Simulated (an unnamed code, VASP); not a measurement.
**ZrSeS in VASP and in the unnamed code**

```
Zr Se S
1.0
     3.75002    0.00000    0.00000
    -1.87501    3.24762    0.00000
     0.00000    0.00000    6.23482
Zr Se S
1 1 1
Cartesian
  1.8750 1.0825 0.0780
  0.0000 2.1651 4.6972
  0.0000 0.0000 1.4596
```

Alike in both runs: task single point; functional LDA; k mesh 6 × 6 × 3; no spin polarisation.

```csv
,VASP,unnamed code
version,VASP 6.6.1,unnamed code
potentials or method,"VASP PAW LDA potentials, release 64 (Zr_sv, Se, S), cutoff 500 eV","plane waves, PAW"
occupations,"gaussian, width 0.01 eV",fixed
valence electrons in the cell,24,34
```

```tsv
	VASP	unnamed code	unnamed code less VASP
pressure (GPa)	-4.2	-4.3	-0.13
traceless stress, the component that is largest in VASP (GPa)	0.91	0.91	+0.002
```

LDA's correlation is that of Perdew and Zunger in VASP and of Perdew and Wang (1992) in the unnamed code. VASP's potentials hold 24 valence electrons a cell and the unnamed code's 34, so a difference there can come from the potentials and not from the codes.
